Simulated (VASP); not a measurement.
# NbC (Fm-3m) in VASP: a series of runs

NbC is run at these levels: PBE; tasks: single point.

All numbers are computed with VASP 6.6.1; they aren't measurements. Logs are shortened: lines on timing, memory, paths and dates and some standing lists are left out, and cuts for length are marked.

## 1. The cell of the first run

It takes space group Fm-3m (No. 225, cubic). Conventional cell: a = 4.508 Å, b = 4.508 Å, c = 4.508 Å, α = 90.00°, β = 90.00°, γ = 90.00°. Nb (site symmetry m-3m) has 6 C at 2.25 Å within 3.0 Å. Within 3.0 Å of C (site symmetry m-3m) lie 6 Nb at 2.25 Å.

## 2. Single point, PBE

File INCAR:

```
SYSTEM = NbC
ALGO = Normal
EDIFF = 1E-6
ENCUT = 600
GGA = PE
GGA_COMPAT = .FALSE.
ISIF = 2
ISMEAR = 0
LASPH = .TRUE.
LCHARG = .TRUE.
LELF = .TRUE.
LREAL = .FALSE.
LVHAR = .TRUE.
LWAVE = .FALSE.
NBANDS = 16
NELM = 120
PREC = Accurate
SIGMA = 0.1
```

File KPOINTS:

```
k-points
0
G
  10 10 10
  0 0 0
```

File POSCAR:

```
NbC
1.0
    0.0000000000      2.2540454612      2.2540454612
    2.2540454612      0.0000000000      2.2540454612
    2.2540454612      2.2540454612      0.0000000000
Nb C
1 1
Direct
    0.0000000000      0.0000000000      0.0000000000
    0.5000000000      0.5000000000      0.5000000000
```

Potentials or basis: VASP PAW PBE potentials, release 64 (Nb_sv, C).

Run with:

```
cat potpaw_PBE.64/Nb_sv/POTCAR potpaw_PBE.64/C/POTCAR > POTCAR
mpirun -np 1 vasp_std > vasp.out
```

OUTCAR:

```text
SYSTEM = NbC
   EDIFF = 1E-6
   ENCUT = 600
   GGA = PE
   ISIF = 2
   ISMEAR = 0
   LASPH = .TRUE.
   LREAL = .FALSE.
   NELM = 120
   PREC = Accurate

 ion  position               nearest neighbor table
   1  0.000  0.000  0.000-   2 2.25   2 2.25   2 2.25   2 2.25   2 2.25   2 2.25
   2  0.500  0.500  0.500-   1 2.25   1 2.25   1 2.25   1 2.25   1 2.25   1 2.25

  LATTYP: Found a face centered cubic cell.
 ALAT       =     4.5080909224

  Lattice vectors:

 A1 = (   0.0000000000,   2.2540454612,   2.2540454612)
 A2 = (   2.2540454612,   0.0000000000,   2.2540454612)
 A3 = (   2.2540454612,   2.2540454612,   0.0000000000)

Analysis of symmetry for initial positions (statically):
=====================================================================
 Subroutine PRICEL returns:
 Original cell was already a primitive cell.

 Routine SETGRP: Setting up the symmetry group for a
 face centered cubic supercell.

 Subroutine GETGRP returns: Found 48 space group operations
 (whereof 48 operations were pure point group operations)
 out of a pool of 48 trial point group operations.

The static configuration has the point symmetry O_h .

Analysis of symmetry for dynamics (positions and initial velocities):
=====================================================================
 Subroutine PRICEL returns:
 Original cell was already a primitive cell.

 Routine SETGRP: Setting up the symmetry group for a
 face centered cubic supercell.

 Subroutine GETGRP returns: Found 48 space group operations
 (whereof 48 operations were pure point group operations)
 out of a pool of 48 trial point group operations.

The dynamic configuration has the point symmetry O_h .

 Subroutine INISYM returns: Found 48 space group operations
 (whereof 48 operations are pure point group operations),
 and found     1 'primitive' translations

----------------------------------------------------------------------------------------

                                     Primitive cell

  volume of cell :      22.9044

  direct lattice vectors                    reciprocal lattice vectors
     0.000000000  2.254045461  2.254045461    -0.221823388  0.221823388  0.221823388
     2.254045461  0.000000000  2.254045461     0.221823388 -0.221823388  0.221823388
     2.254045461  2.254045461  0.000000000     0.221823388  0.221823388 -0.221823388

  length of vectors
     3.187701661  3.187701661  3.187701661     0.384209378  0.384209378  0.384209378

  position of ions in fractional coordinates (direct lattice)
     0.000000000  0.000000000  0.000000000
     0.500000000  0.500000000  0.500000000

  ion indices of the primitive-cell ions
   primitive index   ion index
                 1           1
                 2           2

----------------------------------------------------------------------------------------

 KPOINTS: k-points

Automatic generation of k-mesh.
 Grid dimensions read from file:
 generate k-points for:   10   10   10

 Generating k-lattice:

  Cartesian coordinates                     Fractional coordinates (reciprocal lattice)
    -0.022182339  0.022182339  0.022182339     0.100000000  0.000000000  0.000000000
     0.022182339 -0.022182339  0.022182339     0.000000000  0.100000000  0.000000000
     0.022182339  0.022182339 -0.022182339     0.000000000  0.000000000  0.100000000

  Length of vectors
     0.038420938  0.038420938  0.038420938

  Shift w.r.t. Gamma in fractional coordinates (k-lattice)
     0.000000000  0.000000000  0.000000000

 Subroutine IBZKPT returns following result:
 ===========================================

 Found     47 irreducible k-points:

 Following reciprocal coordinates:
            Coordinates               Weight
  0.000000  0.000000  0.000000      1.000000
  0.100000  0.000000  0.000000      8.000000
  0.200000  0.000000  0.000000      8.000000
  0.300000  0.000000  0.000000      8.000000
  0.400000  0.000000  0.000000      8.000000
  0.500000  0.000000  0.000000      4.000000
[... 16 lines left out ...]
  0.300000  0.300000  0.000000      6.000000
  0.400000  0.300000  0.000000     24.000000
 [... further k-points ...]
   k-points           NKPTS =     47   k-points in BZ     NKDIM =     47   number of bands    NBANDS=     16
   number of dos      NEDOS =    301   number of ions     NIONS =      2
   total plane-waves  NPLWV =  21952
   dimension x,y,z NGX =    28 NGY =   28 NGZ =   28
   dimension x,y,z NGXF=    56 NGYF=   56 NGZF=   56
   ions per type =               1   1
   NGX,Y,Z   is equivalent  to a cutoff of  14.60, 14.60, 14.60 a.u.
   NGXF,Y,Z  is equivalent  to a cutoff of  29.21, 29.21, 29.21 a.u.
 SYSTEM =  NbC
   PREC   = accura    normal or accurate (medium, high low for compatibility)
   ISTART =      0    job   : 0-new  1-cont  2-samecut
   ICHARG =      2    charge: 1-file 2-atom 10-const
   ISPIN  =      1    spin polarized calculation?
   LNONCOLLINEAR =      F non collinear calculations
   LSORBIT =      F    spin-orbit coupling
   LASPH  =      T    aspherical Exc in radial PAW
   ENCUT  =  600.0 eV  44.10 Ry    6.64 a.u.   6.37  6.37  6.37*2*pi/ulx,y,z
   NELM   =    120;   NELMIN=  2; NELMDL= -5     # of ELM steps
   EDIFF  = 0.1E-05   stopping-criterion for ELM
   LREAL  =      F    real-space projection
   EDIFFG = 0.1E-04   stopping-criterion for IOM
   NSW    =      0    number of steps for IOM
   IBRION =     -1    ionic relax: 0-MD 1-quasi-New 2-CG
   NFREE  =      0    steps in history (QN), initial steepest desc. (CG)
   ISIF   =      2    stress and relaxation
   ISYM   =      2    0-nonsym 1-usesym 2-fastsym
   POTIM  = 0.5000    time-step for ionic-motion
   TEBEG  =    0.0;   TEEND  =   0.0 temperature during run
   PSTRESS=    0.0 pullay stress
   NELECT =      17.0000    total number of electrons
   NUPDOWN=      -1.0000    fix difference up-down
   EMIN   =  10.00;   EMAX   =-10.00  energy-range for DOS
   EFERMI =   0.00;   METHOD = LEGACY
   ISMEAR =     0;   SIGMA  =   0.10  broadening in eV -4-tet -1-fermi 0-gaus
   EFERMI_NEDOS =   21; number of points for ismear=-14 and -15
   IALGO  =     38    algorithm
   IMIX   =      4    mixing-type and parameters
     AMIX     =   0.40;   BMIX     =  1.00
     AMIX_MAG =   1.60;   BMIX_MAG =  1.00
  volume/ion in A,a.u.               =      11.45        77.28
  Fermi-wavevector in a.u.,A,eV,Ry     =   1.482240  2.801027 29.892473  2.197035
  Thomas-Fermi vector in A             =   2.596050
   LORBIT       =      0    0 simple, 1 ext, 2 COOP (PROOUT), +10 PAW based schemes
   GGA     = PE    functional components
   LHFCALC =     F    Hartree Fock is set to
   AEXX    =    0.0000 exact exchange contribution
   IVDW    =     0    specifies the selected vdW correction
   LEPSILON=     F    determine dielectric tensor
   LRPA    =     F    only Hartree local field effects (RPA)
 non-spin polarized calculation
 Gauss-broadening in eV      SIGMA  =   0.10
  energy-cutoff  :      600.00
  volume of cell :       22.90
 maximum number of plane-waves:       785
 NGX is ok and might be reduce to    28

 number of electron      17.0000000 magnetization

 Free energy of the ion-electron system (eV)
  ---------------------------------------------------
  ext. energy  EPLUGINS =         0.00000000
  ---------------------------------------------------
  free energy    TOTEN  =       -20.55182034 eV

  energy without entropy =      -20.55021226  energy(sigma->0) =      -20.55101630

 E-fermi :  12.1159     XC(G=0): -12.9510

 val. band max:       12.0274157020   @ k =  -0.4000   0.4000   0.1000
 cond. band min:      12.2998962666   @ k =  -0.2000   0.2000   0.0000
 fundamental gap:      0.2724805646
 Fermi energy:        12.1159291103

 k-point     1 :       0.0000    0.0000    0.0000
  band No.  band energies     occupation
      1     -43.6090      2.00000
      2     -19.3331      2.00000
      3     -19.3331      2.00000
      4     -19.3331      2.00000
      5      -1.1086      2.00000
      6      10.9363      2.00000
[... 8 lines left out ...]
     15      22.1953      0.00000
     16      33.9613      0.00000

 k-point     2 :       0.1000    0.0000    0.0000
  band No.  band energies     occupation
      1     -43.6000      2.00000
      2     -19.4103      2.00000
      3     -19.3404      2.00000
      4     -19.3404      2.00000
      5      -0.8668      2.00000
      6       9.9832      2.00000
[... 8 lines left out ...]
     15      22.7664      0.00000
     16      32.2757      0.00000

 k-point     3 :       0.2000    0.0000    0.0000
  band No.  band energies     occupation
      1     -43.5765      2.00000
      2     -19.6080      2.00000
      3     -19.3595      2.00000
      4     -19.3595      2.00000
      5      -0.1938      2.00000
      6       8.4257      2.00000
[... 8 lines left out ...]
     15      24.0260      0.00000
     16      30.2881      0.00000

 k-point     4 :       0.3000    0.0000    0.0000
  band No.  band energies     occupation
      1     -43.5472      2.00000
      2     -19.8441      2.00000
      3     -19.3830      2.00000
      4     -19.3830      2.00000
      5       0.7715      2.00000
      6       6.8581      2.00000
[... 8 lines left out ...]
     15      25.1434      0.00000
     16      27.7163      0.00000
[... 324 lines left out ...]
 k-point    22 :      -0.2000    0.2000    0.0000
  band No.  band energies     occupation
      1     -43.5370      2.00000
      2     -19.8009      2.00000
      3     -19.5340      2.00000
      4     -19.3745      2.00000
      5       0.9027      2.00000
      6       6.6775      2.00000
[... 8 lines left out ...]
     15      24.8085      0.00000
     16      26.4653      0.00000

 k-point    23 :       0.3000    0.3000    0.0000
  band No.  band energies     occupation
      1     -43.5267      2.00000
      2     -19.7904      2.00000
      3     -19.5049      2.00000
      4     -19.5049      2.00000
      5       0.4487      2.00000
      6       6.8866      2.00000
[... 8 lines left out ...]
     15      26.1482      0.00000
     16      27.1814      0.00000

 k-point    24 :       0.4000    0.3000    0.0000
  band No.  band energies     occupation
      1     -43.5078      2.00000
      2     -19.8862      2.00000
      3     -19.5557      2.00000
      4     -19.5323      2.00000
      5       0.6016      2.00000
      6       7.0744      2.00000
[... 8 lines left out ...]
     15      24.5937      0.00000
     16      27.3082      0.00000

 [... further k-points ...]

------------------------ aborting loop because EDIFF is reached ----------------------------------------

  FORCE on cell =-STRESS in cart. coord.  units (eV):
  Direction    XX          YY          ZZ          XY          YZ          ZX
  --------------------------------------------------------------------------------------
  -------------------------------------------------------------------------------------
  Total       -0.7473718     -0.7473718     -0.7473718     -0.0000000      0.0000000      0.0000000
  in kB      -52.2792414    -52.2792414    -52.2792414     -0.0000000      0.0000000      0.0000000
  external PRESSURE =     -52.2792414 kB  Pullay stress =       0.0000000 kB

 VOLUME and BASIS-vectors are now :
 -----------------------------------------------------------------------------
  energy-cutoff  :      600.00
  volume of cell :       22.90
      direct lattice vectors                 reciprocal lattice vectors
     0.000000000  2.254045461  2.254045461    -0.221823388  0.221823388  0.221823388
     2.254045461  0.000000000  2.254045461     0.221823388 -0.221823388  0.221823388
     2.254045461  2.254045461  0.000000000     0.221823388  0.221823388 -0.221823388

 POSITION                                       TOTAL-FORCE (eV/Angst)
 -----------------------------------------------------------------------------------
      0.00000      0.00000      0.00000         0.000000      0.000000      0.000000
      2.25405      2.25405      2.25405         0.000000     -0.000000     -0.000000
 -----------------------------------------------------------------------------------
    total drift:                               -0.000000      0.000000      0.000000

  FREE ENERGIE OF THE ION-ELECTRON SYSTEM (eV)
  ---------------------------------------------------
  free  energy   TOTEN  =       -20.5518203405 eV

  energy  without entropy=      -20.5502122557  energy(sigma->0) =      -20.55101630
```

It took 49 s on 1 thread of Intel Xeon 8259CL, shared host; peak memory 0.17 GiB.

What came out:

| Quantity | Value |
| --- | --- |
| Free energy | -20.5518 eV |
| Pressure | -5.2 GPa |
| Band gap on the k mesh | zero (an odd number of electrons rules out a gap without spin polarisation) |

Levels at points of the mesh, in eV from the Fermi level:
| k point | band 6 | band 7 | band 8 | band 9 | band 10 | band 11 | band 12 | band 13 |
| --- | --- | --- | --- | --- | --- | --- | --- | --- |
| (0.00, 0.00, 0.00) | -1.18 | -1.18 | -1.18 | -0.11 | -0.11 | -0.11 | 0.42 | 0.42 |
| (0.50, 0.00, 0.00) | -7.32 | -4.90 | -4.90 | 2.13 | 2.13 | 3.51 | 5.80 | 8.72 |
| (0.50, 0.50, 0.00) | -3.95 | -3.76 | -1.22 | -1.22 | 1.99 | 3.18 | 3.18 | 6.26 |

Caveat: the cell stands under tension; an odd number of electrons without spin polarisation forces a metal; a magnetic or distorted state may lie lower.

## 3. Single point, PBE

File INCAR:

```
PREC = Accurate ; ENCUT = 600
EDIFF = 1E-6 ; ISMEAR = 0
SIGMA = 0.1 ; LREAL = F
LASPH = T ; NELM = 120
ALGO = Normal ; ISIF = 2
LWAVE = F ; LCHARG = F
GGA = PE ; NBANDS = 16
GGA_COMPAT = F
```

File KPOINTS:

```
regular mesh
0
Gamma
  10 10 10
```

POSCAR is that of step 2.

Potentials or basis: VASP PAW PBE potentials, release 64 (Nb_sv, C).

Run with:

```
cat potpaw_PBE.64/Nb_sv/POTCAR potpaw_PBE.64/C/POTCAR > POTCAR
mpirun -np 1 vasp_std > vasp.out
```

It took 46 s on 1 thread of Intel Xeon 8259CL, shared host; peak memory 0.17 GiB.

The run converged. Its results:

```yaml
Free_energy: -20.5518 eV
Pressure: -5.2 GPa
Band_gap_on_the_k_mesh: zero (an odd number of electrons rules out a gap without spin polarisation)
```

Levels at points of the mesh, in eV from the Fermi level:
| k point | band 5 | band 6 | band 7 | band 8 | band 9 | band 10 | band 11 | band 12 | band 13 | band 14 |
| --- | --- | --- | --- | --- | --- | --- | --- | --- | --- | --- |
| (0.00, 0.00, 0.00) | -13.22 | -1.18 | -1.18 | -1.18 | -0.11 | -0.11 | -0.11 | 0.42 | 0.42 | 7.41 |
| (0.50, 0.00, 0.00) | -9.70 | -7.32 | -4.90 | -4.90 | 2.13 | 2.13 | 3.51 | 5.80 | 8.72 | 8.72 |
| (0.50, 0.50, 0.00) | -11.86 | -3.95 | -3.76 | -1.22 | -1.22 | 1.99 | 3.18 | 3.18 | 6.26 | 9.73 |

Caveat: the cell stands under tension; an odd number of electrons without spin polarisation forces a metal; a magnetic or distorted state may lie lower.

The gap in the log of VASP goes by the Fermi energy; the results here count the filled bands.